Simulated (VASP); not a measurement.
# TaO2 (P4_2/mnm) in VASP: notebook

Runs on TaO2. Level: LDA. Tasks: single point.

Everything below comes from runs of VASP 6.6.1. Logs are shortened: lines on timing, memory, paths and dates and some standing lists are left out, and cuts for length are marked.

### Step 1. The cell of the first run

Symmetry: P4_2/mnm, No. 136, tetragonal system. Conventional cell: a = 5.007 Å, b = 5.007 Å, c = 2.876 Å, α = 90.00°, β = 90.00°, γ = 90.00°. Within 2.7 Å of Ta (site symmetry mmm) lie 6 O at 2.02 to 2.09 Å. O (site symmetry m2m) has 3 Ta at 2.02 to 2.09 Å within 2.7 Å.

### Step 2. Single point, LDA

Input file INCAR:

```
SYSTEM = TaO2
PREC = Accurate ; ENCUT = 600
EDIFF = 1E-6 ; ISMEAR = -1
SIGMA = 0.05 ; LREAL = .False.
LASPH = .True. ; NELM = 120
ALGO = Normal ; ISIF = 2
LWAVE = .False. ; LCHARG = .False.
GGA = CA ; NBANDS = 32
GGA_COMPAT = .False.
```

Input file KPOINTS:

```
regular mesh
0
Gamma
  2 2 3
  0 0 0
```

Input file POSCAR:

```
TaO2
1.0
    5.0071460000      0.0000000000      0.0000000000
    0.0000000000      5.0071460000      0.0000000000
    0.0000000000      0.0000000000      2.8761010000
Ta O
2 4
Direct
    0.0000000000      0.0000000000      0.5000000000
    0.5000000000      0.5000000000      0.0000000000
    0.7147240000      0.2852760000      0.5000000000
    0.2852760000      0.7147240000      0.5000000000
    0.2147240000      0.2147240000      0.0000000000
    0.7852760000      0.7852760000      0.0000000000
```

Potentials or basis: VASP PAW LDA potentials, release 64 (Ta_pv, O).

On the command line:

```console
$ cat potpaw_LDA.64/Ta_pv/POTCAR potpaw_LDA.64/O/POTCAR > POTCAR
$ mpirun -np 1 vasp_std > vasp.out
```

OUTCAR:

```text
SYSTEM = TaO2
   PREC = Accurate
   ENCUT = 600
   EDIFF = 1E-6
   ISMEAR = -1
   LREAL = .False.
   LASPH = .True.
   NELM = 120
   ISIF = 2
   GGA = CA

 ion  position               nearest neighbor table
   1  0.000  0.000  0.500-   3 2.02   4 2.02   5 2.09   6 2.09   5 2.09   6 2.09
   2  0.500  0.500  0.000-   5 2.02   6 2.02   3 2.09   4 2.09   3 2.09   4 2.09
   3  0.715  0.285  0.500-   1 2.02   2 2.09   2 2.09
   4  0.285  0.715  0.500-   1 2.02   2 2.09   2 2.09
   5  0.215  0.215  0.000-   2 2.02   1 2.09   1 2.09
   6  0.785  0.785  0.000-   2 2.02   1 2.09   1 2.09

  LATTYP: Found a simple tetragonal cell.
 ALAT       =     5.0071460000
 C/A-ratio  =     0.5743992686

  Lattice vectors:

 A1 = (   5.0071460000,   0.0000000000,   0.0000000000)
 A2 = (   0.0000000000,   5.0071460000,   0.0000000000)
 A3 = (   0.0000000000,   0.0000000000,   2.8761010000)

Analysis of symmetry for initial positions (statically):
=====================================================================
 Subroutine PRICEL returns:
 Original cell was already a primitive cell.

 Routine SETGRP: Setting up the symmetry group for a
 simple tetragonal supercell.

 Subroutine GETGRP returns: Found 16 space group operations
 (whereof  8 operations were pure point group operations)
 out of a pool of 16 trial point group operations.

The static configuration has the point symmetry D_2h.
 The point group associated with its full space group is D_4h.

Analysis of symmetry for dynamics (positions and initial velocities):
=====================================================================
 Subroutine PRICEL returns:
 Original cell was already a primitive cell.

 Routine SETGRP: Setting up the symmetry group for a
 simple tetragonal supercell.

 Subroutine GETGRP returns: Found 16 space group operations
 (whereof  8 operations were pure point group operations)
 out of a pool of 16 trial point group operations.

The dynamic configuration has the point symmetry D_2h.
 The point group associated with its full space group is D_4h.

 Subroutine INISYM returns: Found 16 space group operations
 (whereof  8 operations are pure point group operations),
 and found     1 'primitive' translations

----------------------------------------------------------------------------------------

                                     Primitive cell

  volume of cell :      72.1082

  direct lattice vectors                    reciprocal lattice vectors
     5.007146000  0.000000000  0.000000000     0.199714568  0.000000000  0.000000000
     0.000000000  5.007146000  0.000000000     0.000000000  0.199714568  0.000000000
[... 78 lines left out ...]
   IBRION =     -1    ionic relax: 0-MD 1-quasi-New 2-CG
   NFREE  =      0    steps in history (QN), initial steepest desc. (CG)
   ISIF   =      2    stress and relaxation
   ISYM   =      2    0-nonsym 1-usesym 2-fastsym
   POTIM  = 0.5000    time-step for ionic-motion
   TEBEG  =    0.0;   TEEND  =   0.0 temperature during run
   PSTRESS=    0.0 pullay stress
   NELECT =      46.0000    total number of electrons
   NUPDOWN=      -1.0000    fix difference up-down
   EMIN   =  10.00;   EMAX   =-10.00  energy-range for DOS
   EFERMI =   0.00;   METHOD = LEGACY
   ISMEAR =    -1;   SIGMA  =   0.05  broadening in eV -4-tet -1-fermi 0-gaus
   EFERMI_NEDOS =   21; number of points for ismear=-14 and -15
   IALGO  =     38    algorithm
   IMIX   =      4    mixing-type and parameters
     AMIX     =   0.40;   BMIX     =  1.00
     AMIX_MAG =   1.60;   BMIX_MAG =  1.00
  volume/ion in A,a.u.               =      12.02        81.10
  Fermi-wavevector in a.u.,A,eV,Ry     =   1.409286  2.663165 27.022366  1.986088
  Thomas-Fermi vector in A             =   2.531358
   LORBIT       =      0    0 simple, 1 ext, 2 COOP (PROOUT), +10 PAW based schemes
   GGA     = CA    functional components
   LHFCALC =     F    Hartree Fock is set to
   AEXX    =    0.0000 exact exchange contribution
   IVDW    =     0    specifies the selected vdW correction
   LEPSILON=     F    determine dielectric tensor
   LRPA    =     F    only Hartree local field effects (RPA)
 non-spin polarized calculation
  energy-cutoff  :      600.00
  volume of cell :       72.11
 maximum number of plane-waves:      2428
   NGX = 21   NGY = 21   NGZ = 11

 number of electron      45.9999995 magnetization

 Free energy of the ion-electron system (eV)
  ---------------------------------------------------
  ext. energy  EPLUGINS =         0.00000000
  ---------------------------------------------------
  free energy    TOTEN  =       -64.72672736 eV

  energy without entropy =      -64.68048652  energy(sigma->0) =      -64.70360694

 E-fermi :   5.1180     XC(G=0): -11.7971

 val. band max:        4.2781127770   @ k =   0.5000   0.0000   0.0000
 cond. band min:       5.1180462412   @ k =   0.5000   0.0000   0.3333
 fundamental gap:      0.8399334642
 Fermi energy:         5.1180358079

 k-point     1 :       0.0000    0.0000    0.0000
  band No.  band energies     occupation
      1     -31.1525      2.00000
      2     -31.1525      2.00000
      3     -30.8858      2.00000
      4     -30.8858      2.00000
      5     -30.5806      2.00000
      6     -30.5543      2.00000
[... 199 lines left out ...]
     31      11.3539      0.00000
     32      11.3539      0.00000

------------------------ aborting loop because EDIFF is reached ----------------------------------------

  FORCE on cell =-STRESS in cart. coord.  units (eV):
  Direction    XX          YY          ZZ          XY          YZ          ZX
  --------------------------------------------------------------------------------------
  -------------------------------------------------------------------------------------
  Total       -6.2056956     -6.2056956     -6.2551702      0.0000000      0.0000000      0.0000000
  in kB     -137.8848044   -137.8848044   -138.9840855      0.0000000      0.0000000      0.0000000
  external PRESSURE =    -138.2512315 kB  Pullay stress =       0.0000000 kB

 VOLUME and BASIS-vectors are now :
 -----------------------------------------------------------------------------
  energy-cutoff  :      600.00
  volume of cell :       72.11
      direct lattice vectors                 reciprocal lattice vectors
     5.007146000  0.000000000  0.000000000     0.199714568  0.000000000  0.000000000
     0.000000000  5.007146000  0.000000000     0.000000000  0.199714568  0.000000000
     0.000000000  0.000000000  2.876101000     0.000000000  0.000000000  0.347692936

 POSITION                                       TOTAL-FORCE (eV/Angst)
 -----------------------------------------------------------------------------------
      0.00000      0.00000      1.43805         0.000000      0.000000      0.000000
      2.50357      2.50357      0.00000         0.000000      0.000000      0.000000
      3.57873      1.42842      1.43805        -0.247144      0.247144      0.000000
      1.42842      3.57873      1.43805         0.247144     -0.247144      0.000000
      1.07515      1.07515      0.00000        -0.247144     -0.247144     -0.000000
      3.93199      3.93199      0.00000         0.247144      0.247144      0.000000
 -----------------------------------------------------------------------------------
    total drift:                               -0.000000      0.000000      0.000000

  FREE ENERGIE OF THE ION-ELECTRON SYSTEM (eV)
  ---------------------------------------------------
  free  energy   TOTEN  =       -64.7267273574 eV

  energy  without entropy=      -64.6804865164  energy(sigma->0) =      -64.70360694
```

It took 18 s on 1 thread of AMD EPYC (Zen 4), shared host; peak memory 0.13 GiB.

Results:

| Property | Result |
| --- | --- |
| Free energy | -64.7267 eV |
| Pressure | -13.8 GPa |
| Largest force | 0.350 eV/Å |
| Band gap on the k mesh | zero (bands 23 and 24 overlap by 2.38 eV) |

Forces in eV/Å, atoms in the order of the input:
```
Ta   0.000  0.000  0.000
Ta   0.000  0.000  0.000
O   -0.247  0.247  0.000
O    0.247 -0.247  0.000
O   -0.247 -0.247  0.000
O    0.247  0.247  0.000
```

Caveat: the k points lie up to 0.73 Å⁻¹ apart, too coarse for converged energies and pressures of a metal; spin-orbit coupling is left out, which moves the levels of the heavy elements.

### Step 3. Single point, LDA

Input file INCAR:

```
SYSTEM = TaO2
PREC     = Accurate       ! precision mode
ENCUT    = 600            ! plane-wave cutoff, eV
EDIFF    = 1E-6           ! SCF threshold, eV
ISMEAR   = -1             ! smearing method
SIGMA    = 0.05           ! smearing width, eV
LREAL    = .False.        ! projectors in reciprocal space
LASPH    = .True.         ! aspherical terms in the spheres
NELM     = 120            ! most SCF steps
ALGO     = Normal         ! electronic algorithm
ISIF     = 2              ! what is computed and relaxed
LWAVE    = .False.        ! write WAVECAR
LCHARG   = .False.        ! write CHGCAR
GGA      = CA             ! functional
NBANDS   = 32             ! bands
GGA_COMPAT= .False.
```

Input file KPOINTS:

```
Automatic mesh
0
Gamma
  5 5 8
  0 0 0
```

POSCAR is that of step 2.

Potentials or basis: VASP PAW LDA potentials, release 64 (Ta_pv, O).

On the command line:

```console
$ cat potpaw_LDA.64/Ta_pv/POTCAR potpaw_LDA.64/O/POTCAR > POTCAR
$ mpirun -np 1 vasp_std > vasp.out
```

Wall time 50 s (1 thread of Intel Xeon 8481C, shared host); peak memory 0.2 GiB.

Results (log left out):

```yaml
Free_energy: -64.5415 eV
Pressure: -13.1 GPa
Largest_force: 0.248 eV/Å
Band_gap_on_the_k_mesh: zero (bands 23 and 24 overlap by 2.47 eV)
```

Forces in eV/Å, atoms in the order of the input:
```
Ta   0.000  0.000  0.000
Ta   0.000  0.000  0.000
O   -0.175  0.175  0.000
O    0.175 -0.175  0.000
O   -0.175 -0.175  0.000
O    0.175  0.175  0.000
```

Stress tensor (GPa, compression positive):
```
-12.96   0.00   0.00
  0.00 -12.96   0.00
  0.00   0.00 -13.43
```

Levels at points of the mesh, in eV from the Fermi level:
```
           k point  band 19  band 20  band 21  band 22  band 23  band 24  band 25  band 26  band 27  band 28
(0.00, 0.00, 0.00)    -3.82    -3.82    -3.55    -3.02    -1.75    -1.36     0.39     1.67     1.67     2.83
(0.00, 0.00, 0.50)    -5.26    -5.26    -4.27    -4.27     1.10     1.10     1.55     1.55     4.16     4.16
```

Caveat: the cell stands under tension; spin-orbit coupling is left out, which moves the levels of the heavy elements.

The gap in the log of VASP goes by the Fermi energy; the results here count the filled bands.